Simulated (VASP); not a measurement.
# SnPtSe2S2 (an interface model) in VASP: single point with LDA

Aim: the single point of SnPtSe2S2 (an interface model) with LDA.

Everything below comes from runs of VASP 6.6.1. Logs are shortened: lines on timing, memory, paths and dates and some standing lists are left out, and cuts for length are marked.

### 1 The cell of the first run

The cell holds layers of an interface, 6 atoms: a = 3.645 Å, b = 3.645 Å, c = 23.580 Å, α = 90.00°, β = 90.00°, γ = 120.00°.

### 2 Single point, LDA

The input, INCAR:

```
SYSTEM = SnPtSe2S2
PREC = Accurate
ENCUT = 400
EDIFF = 1E-6
ISMEAR = 0
SIGMA = 0.04
LREAL = .False.
LASPH = .True.
NELM = 120
ALGO = Normal
ISIF = 2
LWAVE = .False.
LCHARG = .False.
LDIPOL = .True.
IDIPOL = 3
DIPOL = 0.5 0.5 0.504
GGA = CA
NBANDS = 33
GGA_COMPAT = .False.
NELMDL = -8
```

The input, KPOINTS:

```
regular mesh
0
Gamma
  12 12 1
  0 0 0
```

The input, POSCAR:

```
SnPtSe2S2
1.0
    3.6447697552      0.0000000000      0.0000000000
   -1.8223848776      3.1564631989      0.0000000000
    0.0000000000      0.0000000000     23.5800000000
S Sn Se Pt
2 1 2 1
Direct
    0.3333333333      0.6666666667      0.3243040177
    0.6666666667      0.3333333333      0.4484505091
    0.0000000000      0.0000000000      0.3860148704
    0.0000000000      0.0000000000      0.5654957924
    0.3333333333      0.6666666667      0.6764572226
    0.6666666667      0.3333333333      0.6209060864
```

Potentials or basis: VASP PAW LDA potentials, release 64 (S, Sn_d, Se, Pt).

On the command line:

```console
> cat potpaw_LDA.64/S/POTCAR potpaw_LDA.64/Sn_d/POTCAR potpaw_LDA.64/Se/POTCAR potpaw_LDA.64/Pt/POTCAR > POTCAR
> mpirun -np 1 vasp_std > vasp.out
```

OUTCAR:

```text
SYSTEM = SnPtSe2S2
   PREC = Accurate
   ENCUT = 400
   EDIFF = 1E-6
   ISMEAR = 0
   LREAL = .False.
   LASPH = .True.
   NELM = 120
   ISIF = 2
   GGA = CA
   NELMDL = -8

 ion  position               nearest neighbor table
   1  0.333  0.667  0.324-   3 2.56   3 2.56   3 2.56
   2  0.667  0.333  0.448-   3 2.57   3 2.57   3 2.57
   3  0.000  0.000  0.386-   1 2.56   1 2.56   1 2.56   2 2.57   2 2.57   2 2.57
   4  0.000  0.000  0.565-   6 2.48   6 2.48   6 2.48
   5  0.333  0.667  0.676-   6 2.48   6 2.48   6 2.48
   6  0.667  0.333  0.621-   4 2.48   4 2.48   4 2.48   5 2.48   5 2.48   5 2.48

  LATTYP: Found a hexagonal cell.
 ALAT       =     3.6447697552
 C/A-ratio  =     6.4695444661

  Lattice vectors:

 A1 = (   3.6447697552,   0.0000000000,   0.0000000000)
 A2 = (  -1.8223848776,   3.1564631989,   0.0000000000)
 A3 = (   0.0000000000,   0.0000000000,  23.5800000000)

Analysis of symmetry for initial positions (statically):
=====================================================================
 Subroutine PRICEL returns:
 Original cell was already a primitive cell.

 Routine SETGRP: Setting up the symmetry group for a
 hexagonal supercell.

 Subroutine GETGRP returns: Found  6 space group operations
 (whereof  6 operations were pure point group operations)
 out of a pool of 24 trial point group operations.

The static configuration has the point symmetry C_3v.

Analysis of symmetry for dynamics (positions and initial velocities):
=====================================================================
 Subroutine PRICEL returns:
 Original cell was already a primitive cell.

 Routine SETGRP: Setting up the symmetry group for a
 hexagonal supercell.

 Subroutine GETGRP returns: Found  6 space group operations
 (whereof  6 operations were pure point group operations)
 out of a pool of 24 trial point group operations.

The dynamic configuration has the point symmetry C_3v.

 Subroutine INISYM returns: Found  6 space group operations
 (whereof  6 operations are pure point group operations),
 and found     1 'primitive' translations

----------------------------------------------------------------------------------------

                                     Primitive cell

  volume of cell :     271.2780

  direct lattice vectors                    reciprocal lattice vectors
     3.644769755  0.000000000  0.000000000     0.274365753  0.158405142  0.000000000
    -1.822384878  3.156463199  0.000000000     0.000000000  0.316810283  0.000000000
     0.000000000  0.000000000 23.580000000     0.000000000  0.000000000  0.042408821

  length of vectors
     3.644769755  3.644769755 23.580000000     0.316810283  0.316810283  0.042408821

  position of ions in fractional coordinates (direct lattice)
     0.333333333  0.666666667  0.324304018
     0.666666667  0.333333333  0.448450509
     0.000000000  0.000000000  0.386014870
     0.000000000  0.000000000  0.565495792
     0.333333333  0.666666667  0.676457223
     0.666666667  0.333333333  0.620906086

  ion indices of the primitive-cell ions
   primitive index   ion index
                 1           1
                 2           2
                 3           3
                 4           4
                 5           5
                 6           6

----------------------------------------------------------------------------------------

 KPOINTS: regular mesh

Automatic generation of k-mesh.
 Grid dimensions read from file:
 generate k-points for:   12   12    1

 Generating k-lattice:

  Cartesian coordinates                     Fractional coordinates (reciprocal lattice)
     0.022863813  0.013200428  0.000000000     0.083333333 -0.000000000  0.000000000
     0.000000000  0.026400857  0.000000000     0.000000000  0.083333333  0.000000000
     0.000000000  0.000000000  0.042408821     0.000000000  0.000000000  1.000000000

  Length of vectors
     0.026400857  0.026400857  0.042408821

  Shift w.r.t. Gamma in fractional coordinates (k-lattice)
     0.000000000  0.000000000  0.000000000

 Subroutine IBZKPT returns following result:
 ===========================================

 Found     19 irreducible k-points:

 Following reciprocal coordinates:
            Coordinates               Weight
  0.000000  0.000000  0.000000      1.000000
  0.083333  0.000000  0.000000      6.000000
  0.166667  0.000000  0.000000      6.000000
  0.250000  0.000000  0.000000      6.000000
  0.333333  0.000000  0.000000      6.000000
  0.416667  0.000000  0.000000      6.000000
[... 11 lines left out ...]
  0.333333  0.250000  0.000000     12.000000
  0.333333  0.333333  0.000000      2.000000
   k-points           NKPTS =     19   k-points in BZ     NKDIM =     19   number of bands    NBANDS=     33
   number of dos      NEDOS =    301   number of ions     NIONS =      6
   total plane-waves  NPLWV =  92160
   dimension x,y,z NGX =    24 NGY =   24 NGZ =  160
   dimension x,y,z NGXF=    48 NGYF=   48 NGZF=  320
   ions per type =               2   1   2   1
   NGX,Y,Z   is equivalent  to a cutoff of  10.95, 10.95, 11.28 a.u.
   NGXF,Y,Z  is equivalent  to a cutoff of  21.89, 21.89, 22.56 a.u.
 SYSTEM =  SnPtSe2S2
   PREC   = accura    normal or accurate (medium, high low for compatibility)
   ISTART =      0    job   : 0-new  1-cont  2-samecut
   ICHARG =      2    charge: 1-file 2-atom 10-const
   ISPIN  =      1    spin polarized calculation?
   LNONCOLLINEAR =      F non collinear calculations
   LSORBIT =      F    spin-orbit coupling
   LASPH  =      T    aspherical Exc in radial PAW
   ENCUT  =  400.0 eV  29.40 Ry    5.42 a.u.   5.94  5.94 38.45*2*pi/ulx,y,z
   NELM   =    120;   NELMIN=  2; NELMDL= -8     # of ELM steps
   EDIFF  = 0.1E-05   stopping-criterion for ELM
   LREAL  =      F    real-space projection
   EDIFFG = 0.1E-04   stopping-criterion for IOM
   NSW    =      0    number of steps for IOM
   IBRION =     -1    ionic relax: 0-MD 1-quasi-New 2-CG
   NFREE  =      0    steps in history (QN), initial steepest desc. (CG)
   ISIF   =      2    stress and relaxation
   ISYM   =      2    0-nonsym 1-usesym 2-fastsym
   POTIM  = 0.5000    time-step for ionic-motion
   TEBEG  =    0.0;   TEEND  =   0.0 temperature during run
   PSTRESS=    0.0 pullay stress
   NELECT =      48.0000    total number of electrons
   NUPDOWN=      -1.0000    fix difference up-down
   EMIN   =  10.00;   EMAX   =-10.00  energy-range for DOS
   EFERMI =   0.00;   METHOD = LEGACY
   ISMEAR =     0;   SIGMA  =   0.04  broadening in eV -4-tet -1-fermi 0-gaus
   EFERMI_NEDOS =   21; number of points for ismear=-14 and -15
   IALGO  =     38    algorithm
   IMIX   =      4    mixing-type and parameters
     AMIX     =   0.40;   BMIX     =  1.00
     AMIX_MAG =   1.60;   BMIX_MAG =  1.00
  volume/ion in A,a.u.               =      45.21       305.11
  Fermi-wavevector in a.u.,A,eV,Ry     =   0.919074  1.736798 11.492795  0.844697
  Thomas-Fermi vector in A             =   2.044227
   LORBIT       =      0    0 simple, 1 ext, 2 COOP (PROOUT), +10 PAW based schemes
   GGA     = CA    functional components
   LHFCALC =     F    Hartree Fock is set to
   AEXX    =    0.0000 exact exchange contribution
   IVDW    =     0    specifies the selected vdW correction
   LEPSILON=     F    determine dielectric tensor
   LRPA    =     F    only Hartree local field effects (RPA)
 non-spin polarized calculation
 Gauss-broadening in eV      SIGMA  =   0.04
  energy-cutoff  :      400.00
  volume of cell :      271.28
 maximum number of plane-waves:      4980
 NGX is ok and might be reduce to    24
   NGX = 11   NGY = 11   NGZ = 77

 dipolmoment           0.000000      0.000000      0.003713 electrons x Angstroem

 number of electron      47.9999999 magnetization

 dipolmoment           0.000000      0.000000     -0.004073 electrons x Angstroem

 Free energy of the ion-electron system (eV)
  ---------------------------------------------------
  ext. energy  EPLUGINS =         0.00000000
  ---------------------------------------------------
  free energy    TOTEN  =       -31.90094540 eV

  energy without entropy =      -31.90094540  energy(sigma->0) =      -31.90094540

 E-fermi :  -0.2340     XC(G=0):  -5.3912

 val. band max:       -0.4198375085   @ k =   0.0833   0.0833   0.0000
 cond. band min:      -0.0186153054   @ k =   0.5000   0.0000   0.0000
 fundamental gap:      0.4012222031
 Fermi energy:        -0.2339768154

 k-point     1 :       0.0000    0.0000    0.0000
  band No.  band energies     occupation
      1     -22.2154      2.00000
      2     -22.2154      2.00000
      3     -22.1667      2.00000
      4     -22.1387      2.00000
      5     -22.1387      2.00000
      6     -15.1551      2.00000
[... 25 lines left out ...]
     32       4.8969      0.00000
     33       5.0049      0.00000

 k-point     2 :       0.0833    0.0000    0.0000
  band No.  band energies     occupation
      1     -22.2201      2.00000
      2     -22.2111      2.00000
      3     -22.1633      2.00000
      4     -22.1417      2.00000
      5     -22.1383      2.00000
      6     -15.0751      2.00000
[... 25 lines left out ...]
     32       5.1176      0.00000
     33       5.4186      0.00000
[... 574 lines left out ...]
     32       6.3097      0.00000
     33       7.1882      0.00000

 k-point    19 :       0.3333    0.3333    0.0000
  band No.  band energies     occupation
      1     -22.2411      2.00000
      2     -22.2396      2.00000
      3     -22.1375      2.00000
      4     -22.1374      2.00000
      5     -22.1120      2.00000
      6     -13.1663      2.00000
[... 25 lines left out ...]
     32       6.9200      0.00000
     33       7.2739      0.00000

------------------------ aborting loop because EDIFF is reached ----------------------------------------

 vacuum level on the upper side and lower side of the slab       (xc-potential included)        -0.172        -0.106

  FORCE on cell =-STRESS in cart. coord.  units (eV):
  Direction    XX          YY          ZZ          XY          YZ          ZX
  --------------------------------------------------------------------------------------
  -------------------------------------------------------------------------------------
  Total        0.5785501      0.5785501      0.1222158      0.0000000      0.0000000     -0.0000000
  in kB        3.4169364      3.4169364      0.7218109      0.0000000      0.0000000     -0.0000000
  external PRESSURE =       2.5185612 kB  Pullay stress =       0.0000000 kB

 VOLUME and BASIS-vectors are now :
 -----------------------------------------------------------------------------
  energy-cutoff  :      400.00
  volume of cell :      271.28
      direct lattice vectors                 reciprocal lattice vectors
     3.644769755  0.000000000  0.000000000     0.274365753  0.158405142  0.000000000
    -1.822384878  3.156463199  0.000000000     0.000000000  0.316810283  0.000000000
     0.000000000  0.000000000 23.580000000     0.000000000  0.000000000  0.042408821

 POSITION                                       TOTAL-FORCE (eV/Angst)
 -----------------------------------------------------------------------------------
     -0.00000      2.10431      7.64709        -0.000000     -0.000000     -0.007603
      1.82238      1.05215     10.57446         0.000000     -0.000000      0.002431
      0.00000      0.00000      9.10223         0.000000     -0.000000      0.002220
      0.00000      0.00000     13.33439        -0.000000     -0.000000     -0.054578
     -0.00000      2.10431     15.95086         0.000000      0.000000      0.054837
      1.82238      1.05215     14.64097         0.000000     -0.000000      0.002693
 -----------------------------------------------------------------------------------
    total drift:                                0.000000      0.000000     -0.000028

  FREE ENERGIE OF THE ION-ELECTRON SYSTEM (eV)
  ---------------------------------------------------
  free  energy   TOTEN  =       -31.9009454042 eV

  energy  without entropy=      -31.9009454042  energy(sigma->0) =      -31.90094540

 vacuum level on the upper side and lower side of the slab         5.251         5.315
```

It took 2.7 min on 1 thread of Intel Xeon (Emerald Rapids), shared host; peak memory 0.32 GiB.

Results:

| Quantity | Value |
| --- | --- |
| Free energy | -31.9009 eV |
| Largest force | 0.055 eV/Å |
| Band gap on the k mesh | 0.40 eV (least direct gap 1.53 eV) |

Forces in eV/Å, atoms in the order of the input:
```
S    0.000  0.000 -0.008
S    0.000  0.000  0.002
Sn   0.000  0.000  0.002
Se   0.000  0.000 -0.055
Se   0.000  0.000  0.055
Pt   0.000  0.000  0.003
```

Caveat: spin-orbit coupling is left out, which moves the levels of the heavy elements.
